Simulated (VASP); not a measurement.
# Si4C (P-6m2) in VASP: single point with PBE

Aim: the single point of Si4C with PBE.

Everything below comes from runs of VASP 6.6.1. Logs are shortened: lines on timing, memory, paths and dates and some standing lists are left out, and cuts for length are marked.

### Step 1. The cell of the first run

It takes space group P-6m2 (No. 187, hexagonal). Conventional cell: a = 3.811 Å, b = 3.811 Å, c = 7.685 Å, α = 90.00°, β = 90.00°, γ = 120.00°. Within 2.4 Å of Si (site symmetry 3m) lie 1 C at 1.76 Å and 3 Si at 2.38 Å. Si (site symmetry 3m) has 4 Si at 2.37 to 2.38 Å within 3.1 Å. Within 2.3 Å of C (site symmetry -6m2) lie 2 Si at 1.76 Å.

The cell was generated, and may not be a known phase.

### Step 2. Single point, PBE

File INCAR:

```
SYSTEM = Si4C
PREC     = Accurate       ! precision mode
ENCUT    = 600            ! plane-wave cutoff, eV
EDIFF    = 1E-6           ! SCF threshold, eV
ISMEAR   = 0              ! smearing method
SIGMA    = 0.2            ! smearing width, eV
LREAL    = .FALSE.        ! projectors in reciprocal space
LASPH    = .TRUE.         ! aspherical terms in the spheres
NELM     = 120            ! most SCF steps
ALGO     = Normal         ! electronic algorithm
ISIF     = 2              ! what is computed and relaxed
LWAVE    = .FALSE.        ! write WAVECAR
LCHARG   = .FALSE.        ! write CHGCAR
GGA      = PE             ! functional
NBANDS   = 18             ! bands
GGA_COMPAT= .FALSE.
```

File KPOINTS:

```
Automatic mesh
0
G
  5 5 3
  0 0 0
```

File POSCAR:

```
Si4C
1.0
    3.8111162390      0.0000000000      0.0000000000
   -1.9055581195      3.3005234798      0.0000000000
    0.0000000000      0.0000000000      7.6846001220
Si C
4 1
Direct
    0.6666666667      0.3333333333      0.7715263092
    0.6666666667      0.3333333333      0.2284736908
    0.3333333333      0.6666666667      0.3456922157
    0.3333333333      0.6666666667      0.6543077843
    0.6666666667      0.3333333333      0.0000000000
```

Potentials or basis: VASP PAW PBE potentials, release 64 (Si, C).

The run is started by

```
cat potpaw_PBE.64/Si/POTCAR potpaw_PBE.64/C/POTCAR > POTCAR
mpirun -np 1 vasp_std > vasp.out
```

OUTCAR:

```text
SYSTEM = Si4C
   PREC = Accurate
   ENCUT = 600
   EDIFF = 1E-6
   ISMEAR = 0
   LREAL = .FALSE.
   LASPH = .TRUE.
   NELM = 120
   ISIF = 2
   GGA = PE

 ion  position               nearest neighbor table
   1  0.667  0.333  0.772-   5 1.76   4 2.38   4 2.38   4 2.38
   2  0.667  0.333  0.228-   5 1.76   3 2.38   3 2.38   3 2.38
   3  0.333  0.667  0.346-   4 2.37   2 2.38   2 2.38   2 2.38
   4  0.333  0.667  0.654-   3 2.37   1 2.38   1 2.38   1 2.38
   5  0.667  0.333  0.000-   1 1.76   2 1.76

  LATTYP: Found a hexagonal cell.
 ALAT       =     3.8111162390
 C/A-ratio  =     2.0163646659

  Lattice vectors:

 A1 = (   3.8111162390,   0.0000000000,   0.0000000000)
 A2 = (  -1.9055581195,   3.3005234798,   0.0000000000)
 A3 = (   0.0000000000,   0.0000000000,   7.6846001220)

Analysis of symmetry for initial positions (statically):
=====================================================================
 Subroutine PRICEL returns:
 Original cell was already a primitive cell.

 Routine SETGRP: Setting up the symmetry group for a
 hexagonal supercell.

 Subroutine GETGRP returns: Found 12 space group operations
 (whereof 12 operations were pure point group operations)
 out of a pool of 24 trial point group operations.

The static configuration has the point symmetry D_3h.

Analysis of symmetry for dynamics (positions and initial velocities):
=====================================================================
 Subroutine PRICEL returns:
 Original cell was already a primitive cell.

 Routine SETGRP: Setting up the symmetry group for a
 hexagonal supercell.

 Subroutine GETGRP returns: Found 12 space group operations
 (whereof 12 operations were pure point group operations)
 out of a pool of 24 trial point group operations.

The dynamic configuration has the point symmetry D_3h.

 Subroutine INISYM returns: Found 12 space group operations
 (whereof 12 operations are pure point group operations),
 and found     1 'primitive' translations

----------------------------------------------------------------------------------------

                                     Primitive cell

  volume of cell :      96.6621

  direct lattice vectors                    reciprocal lattice vectors
     3.811116239  0.000000000  0.000000000     0.262390318  0.151491120  0.000000000
    -1.905558119  3.300523480  0.000000000     0.000000000  0.302982241  0.000000000
     0.000000000  0.000000000  7.684600122     0.000000000  0.000000000  0.130130389

  length of vectors
     3.811116239  3.811116239  7.684600122     0.302982241  0.302982241  0.130130389

  position of ions in fractional coordinates (direct lattice)
     0.666666667  0.333333333  0.771526309
     0.666666667  0.333333333  0.228473691
     0.333333333  0.666666667  0.345692216
     0.333333333  0.666666667  0.654307784
     0.666666667  0.333333333  0.000000000

  ion indices of the primitive-cell ions
   primitive index   ion index
                 1           1
                 2           2
                 3           3
                 4           4
                 5           5

----------------------------------------------------------------------------------------

 KPOINTS: Automatic mesh

Automatic generation of k-mesh.
 Grid dimensions read from file:
 generate k-points for:    5    5    3

 Generating k-lattice:

  Cartesian coordinates                     Fractional coordinates (reciprocal lattice)
     0.052478064  0.030298224  0.000000000     0.200000000  0.000000000  0.000000000
     0.000000000  0.060596448  0.000000000     0.000000000  0.200000000  0.000000000
     0.000000000  0.000000000  0.043376796     0.000000000  0.000000000  0.333333333

  Length of vectors
     0.060596448  0.060596448  0.043376796

  Shift w.r.t. Gamma in fractional coordinates (k-lattice)
     0.000000000  0.000000000  0.000000000

 Subroutine IBZKPT returns following result:
 ===========================================

 Found     10 irreducible k-points:

 Following reciprocal coordinates:
            Coordinates               Weight
  0.000000  0.000000  0.000000      1.000000
  0.200000  0.000000  0.000000      6.000000
  0.400000  0.000000  0.000000      6.000000
  0.200000  0.200000  0.000000      6.000000
  0.400000  0.200000  0.000000      6.000000
  0.000000  0.000000  0.333333      2.000000
  0.200000  0.000000  0.333333     12.000000
  0.400000  0.000000  0.333333     12.000000
  0.200000  0.200000  0.333333     12.000000
  0.400000  0.200000  0.333333     12.000000
   k-points           NKPTS =     10   k-points in BZ     NKDIM =     10   number of bands    NBANDS=     18
   number of dos      NEDOS =    301   number of ions     NIONS =      5
   total plane-waves  NPLWV =  57600
   dimension x,y,z NGX =    30 NGY =   30 NGZ =   64
   dimension x,y,z NGXF=    60 NGYF=   60 NGZF=  128
   ions per type =               4   1
   NGX,Y,Z   is equivalent  to a cutoff of  13.09, 13.09, 13.85 a.u.
   NGXF,Y,Z  is equivalent  to a cutoff of  26.17, 26.17, 27.69 a.u.
 SYSTEM =  Si4C
   PREC   = accura    normal or accurate (medium, high low for compatibility)
   ISTART =      0    job   : 0-new  1-cont  2-samecut
   ICHARG =      2    charge: 1-file 2-atom 10-const
   ISPIN  =      1    spin polarized calculation?
   LNONCOLLINEAR =      F non collinear calculations
   LSORBIT =      F    spin-orbit coupling
   LASPH  =      T    aspherical Exc in radial PAW
   ENCUT  =  600.0 eV  44.10 Ry    6.64 a.u.   7.61  7.61 15.35*2*pi/ulx,y,z
   NELM   =    120;   NELMIN=  2; NELMDL= -5     # of ELM steps
   EDIFF  = 0.1E-05   stopping-criterion for ELM
   LREAL  =      F    real-space projection
   EDIFFG = 0.1E-04   stopping-criterion for IOM
   NSW    =      0    number of steps for IOM
   IBRION =     -1    ionic relax: 0-MD 1-quasi-New 2-CG
   NFREE  =      0    steps in history (QN), initial steepest desc. (CG)
   ISIF   =      2    stress and relaxation
   ISYM   =      2    0-nonsym 1-usesym 2-fastsym
   POTIM  = 0.5000    time-step for ionic-motion
   TEBEG  =    0.0;   TEEND  =   0.0 temperature during run
   PSTRESS=    0.0 pullay stress
   NELECT =      20.0000    total number of electrons
   NUPDOWN=      -1.0000    fix difference up-down
   EMIN   =  10.00;   EMAX   =-10.00  energy-range for DOS
   EFERMI =   0.00;   METHOD = LEGACY
   ISMEAR =     0;   SIGMA  =   0.20  broadening in eV -4-tet -1-fermi 0-gaus
   EFERMI_NEDOS =   21; number of points for ismear=-14 and -15
   IALGO  =     38    algorithm
   IMIX   =      4    mixing-type and parameters
     AMIX     =   0.40;   BMIX     =  1.00
     AMIX_MAG =   1.60;   BMIX_MAG =  1.00
  volume/ion in A,a.u.               =      19.33       130.46
  Fermi-wavevector in a.u.,A,eV,Ry     =   0.968277  1.829777 12.756270  0.937559
  Thomas-Fermi vector in A             =   2.098232
   LORBIT       =      0    0 simple, 1 ext, 2 COOP (PROOUT), +10 PAW based schemes
   GGA     = PE    functional components
   LHFCALC =     F    Hartree Fock is set to
   AEXX    =    0.0000 exact exchange contribution
   IVDW    =     0    specifies the selected vdW correction
   LEPSILON=     F    determine dielectric tensor
   LRPA    =     F    only Hartree local field effects (RPA)
 non-spin polarized calculation
 Gauss-broadening in eV      SIGMA  =   0.20
  energy-cutoff  :      600.00
  volume of cell :       96.66
 maximum number of plane-waves:      3265
   NGX = 15   NGY = 15   NGZ = 31

 number of electron      20.0000000 magnetization

 Free energy of the ion-electron system (eV)
  ---------------------------------------------------
  ext. energy  EPLUGINS =         0.00000000
  ---------------------------------------------------
  free energy    TOTEN  =       -27.71663863 eV

  energy without entropy =      -27.66041878  energy(sigma->0) =      -27.68852871

 E-fermi :   4.5683     XC(G=0):  -9.1476

 val. band max:        4.5353606918   @ k =   0.2000   0.2000   0.0000
 cond. band min:       4.6179812159   @ k =   0.2000   0.0000   0.3333
 fundamental gap:      0.0826205241
 Fermi energy:         4.5683374295

 k-point     1 :       0.0000    0.0000    0.0000
  band No.  band energies     occupation
      1      -7.8286      2.00000
      2      -5.9039      2.00000
      3      -5.3002      2.00000
      4      -0.1757      2.00000
      5       0.9834      2.00000
      6       3.1534      2.00000
[... 10 lines left out ...]
     17       8.6584      0.00000
     18       9.4869      0.00000

 k-point     2 :       0.2000    0.0000    0.0000
  band No.  band energies     occupation
      1      -7.5089      2.00000
      2      -5.4609      2.00000
      3      -5.0580      2.00000
      4      -0.2711      2.00000
      5       0.7665      2.00000
      6       1.3716      2.00000
[... 10 lines left out ...]
     17       9.9898      0.00000
     18      10.1454      0.00000

 k-point     3 :       0.4000    0.0000    0.0000
  band No.  band energies     occupation
      1      -6.8657      2.00000
      2      -4.4587      2.00000
      3      -4.3100      2.00000
      4      -1.4097      2.00000
      5      -1.3944      2.00000
      6       0.9913      2.00000
[... 10 lines left out ...]
     17      11.9493      0.00000
     18      12.1429      0.00000

 k-point     4 :       0.2000    0.2000    0.0000
  band No.  band energies     occupation
      1      -7.0123      2.00000
      2      -4.6370      2.00000
      3      -4.6170      2.00000
      4      -0.8666      2.00000
      5      -0.5996      2.00000
      6       0.8890      2.00000
[... 81 lines left out ...]
      4      -2.2638      2.00000
      5      -0.7660      2.00000
      6       0.4739      2.00000
[... 10 lines left out ...]
     17      10.9927      0.00000
     18      12.5154      0.00000

 k-point     9 :       0.2000    0.2000    0.3333
  band No.  band energies     occupation
      1      -6.9303      2.00000
      2      -5.4478      2.00000
      3      -3.4428      2.00000
      4      -1.9054      2.00000
      5       0.0225      2.00000
      6       0.9359      2.00000
[... 10 lines left out ...]
     17       9.5466      0.00000
     18      10.1584      0.00000

 k-point    10 :       0.4000    0.2000    0.3333
  band No.  band energies     occupation
      1      -6.6235      2.00000
      2      -4.3712      2.00000
      3      -3.4306      2.00000
      4      -2.2739      2.00000
      5      -1.1091      2.00000
      6       0.4372      2.00000
[... 10 lines left out ...]
     17      11.2265      0.00000
     18      12.4056      0.00000

------------------------ aborting loop because EDIFF is reached ----------------------------------------

  FORCE on cell =-STRESS in cart. coord.  units (eV):
  Direction    XX          YY          ZZ          XY          YZ          ZX
  --------------------------------------------------------------------------------------
  -------------------------------------------------------------------------------------
  Total        0.1605104      0.1605104      0.1220259      0.0000000      0.0000000      0.0000000
  in kB        2.6604651      2.6604651      2.0225826      0.0000000      0.0000000      0.0000000
  external PRESSURE =       2.4478376 kB  Pullay stress =       0.0000000 kB

 VOLUME and BASIS-vectors are now :
 -----------------------------------------------------------------------------
  energy-cutoff  :      600.00
  volume of cell :       96.66
      direct lattice vectors                 reciprocal lattice vectors
     3.811116239  0.000000000  0.000000000     0.262390318  0.151491120  0.000000000
    -1.905558119  3.300523480  0.000000000     0.000000000  0.302982241  0.000000000
     0.000000000  0.000000000  7.684600122     0.000000000  0.000000000  0.130130389

 POSITION                                       TOTAL-FORCE (eV/Angst)
 -----------------------------------------------------------------------------------
      1.90556      1.10017      5.92887         0.000000     -0.000000     -0.027702
      1.90556      1.10017      1.75573         0.000000      0.000000      0.027702
     -0.00000      2.20035      2.65651         0.000000      0.000000      0.008257
     -0.00000      2.20035      5.02809         0.000000      0.000000     -0.008257
      1.90556      1.10017      0.00000        -0.000000      0.000000      0.000000
 -----------------------------------------------------------------------------------
    total drift:                               -0.000000      0.000000      0.000000

  FREE ENERGIE OF THE ION-ELECTRON SYSTEM (eV)
  ---------------------------------------------------
  free  energy   TOTEN  =       -27.7166386294 eV

  energy  without entropy=      -27.6604187837  energy(sigma->0) =      -27.68852871
```

Run time: 21 s. Hardware: 1 thread of Intel Xeon 8481C, shared host; peak memory 0.22 GiB.

Results:

```
Free energy            : -27.7166 eV
Pressure               : 0.2 GPa
Largest force          : 0.028 eV/Å
Band gap on the k mesh : zero (bands 10 and 11 overlap by 1.37 eV)
```

Forces in eV/Å, atoms in the order of the input:
```
Si   0.000  0.000 -0.028
Si   0.000  0.000  0.028
Si   0.000  0.000  0.008
Si   0.000  0.000 -0.008
C    0.000  0.000  0.000
```

Levels at points of the mesh, in eV from the Fermi level:
| k point | band 8 | band 9 | band 10 | band 11 | band 12 | band 13 |
| --- | --- | --- | --- | --- | --- | --- |
| (0.00, 0.00, 0.00) | 0.09 | 0.09 | 0.62 | 0.62 | 1.84 | 2.78 |

Caveat: the k points lie up to 0.38 Å⁻¹ apart, too coarse for converged energies and pressures of a metal.

The gap in the log of VASP goes by the Fermi energy; the results here count the filled bands.